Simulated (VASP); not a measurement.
# PbO (F-43m) in VASP: single point with PBEsol

Aim: the single point of PbO with PBEsol.

Program: VASP 6.6.1. These are calculated values, not measurements. Logs are shortened: lines on timing, memory, paths and dates and some standing lists are left out, and cuts for length are marked.

## 1. The cell of the first run

Symmetry: F-43m, No. 216, cubic system. The conventional cell has a = 5.598 Å, b = 5.598 Å, c = 5.598 Å, α = 90.00°, β = 90.00°, γ = 90.00°. Within 3.2 Å of Pb (site symmetry -43m) lie 4 O at 2.42 Å. Within 3.2 Å of O (site symmetry -43m) lie 4 Pb at 2.42 Å.

## 2. Single point, PBEsol

INCAR reads:

```
SYSTEM = PbO
ALGO = Normal ; EDIFF = 1E-6
ENCUT = 600 ; GGA = PS
GGA_COMPAT = .False. ; ISIF = 2
ISMEAR = 0 ; LASPH = .True.
LCHARG = .False. ; LREAL = .False.
LWAVE = .False. ; NBANDS = 17
NELM = 120 ; PREC = Accurate
SIGMA = 0.01
```

KPOINTS reads:

```
k-points
0
Gamma
  8 8 8
  0 0 0
```

POSCAR reads:

```
PbO
1.0
    0.0000000000      2.7987768025      2.7987768025
    2.7987768025      0.0000000000      2.7987768025
    2.7987768025      2.7987768025      0.0000000000
Pb O
1 1
Direct
    0.0000000000      0.0000000000      0.0000000000
    0.2500000000      0.2500000000      0.2500000000
```

Potentials or basis: VASP PAW PBE potentials, release 64 (Pb_d, O).

The run is started by

```bash
$ cat potpaw_PBE.64/Pb_d/POTCAR potpaw_PBE.64/O/POTCAR > POTCAR
$ mpirun -np 1 vasp_std > vasp.out
```

OUTCAR:

```text
SYSTEM = PbO
   EDIFF = 1E-6
   ENCUT = 600
   GGA = PS
   ISIF = 2
   ISMEAR = 0
   LASPH = .True.
   LREAL = .False.
   NELM = 120
   PREC = Accurate

 ion  position               nearest neighbor table
   1  0.000  0.000  0.000-   2 2.42   2 2.42   2 2.42   2 2.42
   2  0.250  0.250  0.250-   1 2.42   1 2.42   1 2.42   1 2.42

  LATTYP: Found a face centered cubic cell.
 ALAT       =     5.5975536050

  Lattice vectors:

 A1 = (   0.0000000000,   2.7987768025,   2.7987768025)
 A2 = (   2.7987768025,   0.0000000000,   2.7987768025)
 A3 = (   2.7987768025,   2.7987768025,   0.0000000000)

Analysis of symmetry for initial positions (statically):
=====================================================================
 Subroutine PRICEL returns:
 Original cell was already a primitive cell.

 Routine SETGRP: Setting up the symmetry group for a
 face centered cubic supercell.

 Subroutine GETGRP returns: Found 24 space group operations
 (whereof 24 operations were pure point group operations)
 out of a pool of 48 trial point group operations.

The static configuration has the point symmetry T_d .

Analysis of symmetry for dynamics (positions and initial velocities):
=====================================================================
 Subroutine PRICEL returns:
 Original cell was already a primitive cell.

 Routine SETGRP: Setting up the symmetry group for a
 face centered cubic supercell.

 Subroutine GETGRP returns: Found 24 space group operations
 (whereof 24 operations were pure point group operations)
 out of a pool of 48 trial point group operations.

The dynamic configuration has the point symmetry T_d .

 Subroutine INISYM returns: Found 24 space group operations
 (whereof 24 operations are pure point group operations),
 and found     1 'primitive' translations

----------------------------------------------------------------------------------------

                                     Primitive cell

  volume of cell :      43.8465

  direct lattice vectors                    reciprocal lattice vectors
     0.000000000  2.798776802  2.798776802    -0.178649473  0.178649473  0.178649473
     2.798776802  0.000000000  2.798776802     0.178649473 -0.178649473  0.178649473
     2.798776802  2.798776802  0.000000000     0.178649473  0.178649473 -0.178649473

  length of vectors
     3.958068112  3.958068112  3.958068112     0.309429963  0.309429963  0.309429963

  position of ions in fractional coordinates (direct lattice)
     0.000000000  0.000000000  0.000000000
     0.250000000  0.250000000  0.250000000

  ion indices of the primitive-cell ions
   primitive index   ion index
                 1           1
                 2           2

----------------------------------------------------------------------------------------

 KPOINTS: k-points

Automatic generation of k-mesh.
 Grid dimensions read from file:
 generate k-points for:    8    8    8

 Generating k-lattice:

  Cartesian coordinates                     Fractional coordinates (reciprocal lattice)
    -0.022331184  0.022331184  0.022331184     0.125000000  0.000000000  0.000000000
     0.022331184 -0.022331184  0.022331184     0.000000000  0.125000000  0.000000000
     0.022331184  0.022331184 -0.022331184     0.000000000  0.000000000  0.125000000

  Length of vectors
     0.038678745  0.038678745  0.038678745

  Shift w.r.t. Gamma in fractional coordinates (k-lattice)
     0.000000000  0.000000000  0.000000000

 Subroutine IBZKPT returns following result:
 ===========================================

 Found     29 irreducible k-points:

 Following reciprocal coordinates:
            Coordinates               Weight
  0.000000  0.000000  0.000000      1.000000
  0.125000  0.000000  0.000000      8.000000
  0.250000  0.000000  0.000000      8.000000
  0.375000  0.000000  0.000000      8.000000
  0.500000  0.000000  0.000000      4.000000
  0.125000  0.125000  0.000000      6.000000
[... 16 lines left out ...]
  0.500000  0.250000  0.125000     48.000000
 -0.375000  0.250000  0.125000     24.000000
 [... further k-points ...]
   k-points           NKPTS =     29   k-points in BZ     NKDIM =     29   number of bands    NBANDS=     17
   number of dos      NEDOS =    301   number of ions     NIONS =      2
   total plane-waves  NPLWV =  32768
   dimension x,y,z NGX =    32 NGY =   32 NGZ =   32
   dimension x,y,z NGXF=    64 NGYF=   64 NGZF=   64
   ions per type =               1   1
   NGX,Y,Z   is equivalent  to a cutoff of  13.44, 13.44, 13.44 a.u.
   NGXF,Y,Z  is equivalent  to a cutoff of  26.88, 26.88, 26.88 a.u.
 SYSTEM =  PbO
   PREC   = accura    normal or accurate (medium, high low for compatibility)
   ISTART =      0    job   : 0-new  1-cont  2-samecut
   ICHARG =      2    charge: 1-file 2-atom 10-const
   ISPIN  =      1    spin polarized calculation?
   LNONCOLLINEAR =      F non collinear calculations
   LSORBIT =      F    spin-orbit coupling
   LASPH  =      T    aspherical Exc in radial PAW
   ENCUT  =  600.0 eV  44.10 Ry    6.64 a.u.   7.91  7.91  7.91*2*pi/ulx,y,z
   NELM   =    120;   NELMIN=  2; NELMDL= -5     # of ELM steps
   EDIFF  = 0.1E-05   stopping-criterion for ELM
   LREAL  =      F    real-space projection
   EDIFFG = 0.1E-04   stopping-criterion for IOM
   NSW    =      0    number of steps for IOM
   IBRION =     -1    ionic relax: 0-MD 1-quasi-New 2-CG
   NFREE  =      0    steps in history (QN), initial steepest desc. (CG)
   ISIF   =      2    stress and relaxation
   ISYM   =      2    0-nonsym 1-usesym 2-fastsym
   POTIM  = 0.5000    time-step for ionic-motion
   TEBEG  =    0.0;   TEEND  =   0.0 temperature during run
   PSTRESS=    0.0 pullay stress
   NELECT =      20.0000    total number of electrons
   NUPDOWN=      -1.0000    fix difference up-down
   EMIN   =  10.00;   EMAX   =-10.00  energy-range for DOS
   EFERMI =   0.00;   METHOD = LEGACY
   ISMEAR =     0;   SIGMA  =   0.01  broadening in eV -4-tet -1-fermi 0-gaus
   EFERMI_NEDOS =   21; number of points for ismear=-14 and -15
   IALGO  =     38    algorithm
   IMIX   =      4    mixing-type and parameters
     AMIX     =   0.40;   BMIX     =  1.00
     AMIX_MAG =   1.60;   BMIX_MAG =  1.00
  volume/ion in A,a.u.               =      21.92       147.95
  Fermi-wavevector in a.u.,A,eV,Ry     =   1.260201  2.381435 21.607509  1.588107
  Thomas-Fermi vector in A             =   2.393723
   LORBIT       =      0    0 simple, 1 ext, 2 COOP (PROOUT), +10 PAW based schemes
   GGA     = PS    functional components
   LHFCALC =     F    Hartree Fock is set to
   AEXX    =    0.0000 exact exchange contribution
   IVDW    =     0    specifies the selected vdW correction
   LEPSILON=     F    determine dielectric tensor
   LRPA    =     F    only Hartree local field effects (RPA)
 non-spin polarized calculation
 Gauss-broadening in eV      SIGMA  =   0.01
  energy-cutoff  :      600.00
  volume of cell :       43.85
 maximum number of plane-waves:      1476
   NGX = 15   NGY = 15   NGZ = 15

 number of electron      20.0000002 magnetization

 Free energy of the ion-electron system (eV)
  ---------------------------------------------------
  ext. energy  EPLUGINS =         0.00000000
  ---------------------------------------------------
  free energy    TOTEN  =       -10.96122854 eV

  energy without entropy =      -10.96122854  energy(sigma->0) =      -10.96122854

 E-fermi :   4.6307     XC(G=0):  -9.5809

 val. band max:        4.5234874541   @ k =  -0.2500   0.5000   0.2500
 cond. band min:       4.8741477079   @ k =   0.5000   0.5000   0.0000
 fundamental gap:      0.3506602537
 Fermi energy:         4.6306548785

 k-point     1 :       0.0000    0.0000    0.0000
  band No.  band energies     occupation
      1     -13.0906      2.00000
      2     -11.7971      2.00000
      3     -11.7971      2.00000
      4     -11.7971      2.00000
      5     -11.6928      2.00000
      6     -11.6928      2.00000
[... 9 lines left out ...]
     16      16.5390      0.00000
     17      16.5390      0.00000

 k-point     2 :       0.1250    0.0000    0.0000
  band No.  band energies     occupation
      1     -13.1105      2.00000
      2     -11.7876      2.00000
      3     -11.7876      2.00000
      4     -11.7012      2.00000
      5     -11.6926      2.00000
      6     -11.6926      2.00000
[... 9 lines left out ...]
     16      16.1679      0.00000
     17      16.1679      0.00000

 k-point     3 :       0.2500    0.0000    0.0000
  band No.  band energies     occupation
      1     -13.1590      2.00000
      2     -11.7717      2.00000
      3     -11.7717      2.00000
      4     -11.6845      2.00000
      5     -11.6845      2.00000
      6     -11.4533      2.00000
[... 9 lines left out ...]
     16      15.8874      0.00000
     17      16.9930      0.00000

 k-point     4 :       0.3750    0.0000    0.0000
  band No.  band energies     occupation
      1     -13.2075      2.00000
      2     -11.7674      2.00000
      3     -11.7674      2.00000
      4     -11.6645      2.00000
      5     -11.6645      2.00000
      6     -11.1782      2.00000
[... 9 lines left out ...]
     16      16.0773      0.00000
     17      17.4083      0.00000
[... 343 lines left out ...]
      1     -13.1900      2.00000
      2     -11.7519      2.00000
      3     -11.7391      2.00000
      4     -11.7093      2.00000
      5     -11.6691      2.00000
      6     -11.2773      2.00000
[... 9 lines left out ...]
     16      17.0819      0.00000
     17      18.5453      0.00000

 k-point    23 :       0.5000    0.2500    0.1250
  band No.  band energies     occupation
      1     -13.2238      2.00000
      2     -11.7567      2.00000
      3     -11.7289      2.00000
      4     -11.6940      2.00000
      5     -11.6624      2.00000
      6     -11.0439      2.00000
[... 9 lines left out ...]
     16      17.1348      0.00000
     17      18.8835      0.00000

 k-point    24 :      -0.3750    0.2500    0.1250
  band No.  band energies     occupation
      1     -13.2375      2.00000
      2     -11.7605      2.00000
      3     -11.7271      2.00000
      4     -11.6837      2.00000
      5     -11.6600      2.00000
      6     -10.9404      2.00000
[... 9 lines left out ...]
     16      17.4198      0.00000
     17      18.9011      0.00000

 [... further k-points ...]

------------------------ aborting loop because EDIFF is reached ----------------------------------------

  FORCE on cell =-STRESS in cart. coord.  units (eV):
  Direction    XX          YY          ZZ          XY          YZ          ZX
  --------------------------------------------------------------------------------------
  -------------------------------------------------------------------------------------
  Total       -0.2546134     -0.2546134     -0.2546134     -0.0000000      0.0000000     -0.0000000
  in kB       -9.3037279     -9.3037279     -9.3037279     -0.0000000      0.0000000     -0.0000000
  external PRESSURE =      -9.3037279 kB  Pullay stress =       0.0000000 kB

 VOLUME and BASIS-vectors are now :
 -----------------------------------------------------------------------------
  energy-cutoff  :      600.00
  volume of cell :       43.85
      direct lattice vectors                 reciprocal lattice vectors
     0.000000000  2.798776802  2.798776802    -0.178649473  0.178649473  0.178649473
     2.798776802  0.000000000  2.798776802     0.178649473 -0.178649473  0.178649473
     2.798776802  2.798776802  0.000000000     0.178649473  0.178649473 -0.178649473

 POSITION                                       TOTAL-FORCE (eV/Angst)
 -----------------------------------------------------------------------------------
      0.00000      0.00000      0.00000         0.000000      0.000000      0.000000
      1.39939      1.39939      1.39939        -0.000000     -0.000000     -0.000000
 -----------------------------------------------------------------------------------
    total drift:                                0.000000      0.000000      0.000000

  FREE ENERGIE OF THE ION-ELECTRON SYSTEM (eV)
  ---------------------------------------------------
  free  energy   TOTEN  =       -10.9612285353 eV

  energy  without entropy=      -10.9612285353  energy(sigma->0) =      -10.96122854
```

It took 35 s on 1 thread of Intel Xeon 8481C, shared host; peak memory 0.18 GiB.

Results:

```
Free energy            : -10.9612 eV
Pressure               : -0.9 GPa
Band gap on the k mesh : 0.35 eV (least direct gap 0.54 eV)
```

Caveat: the structure was generated, so it needn't be the stable form of PbO; the PAW data sets were made with another functional, which shifts forces and pressure a little; spin-orbit coupling is left out, which moves the levels of the heavy elements.
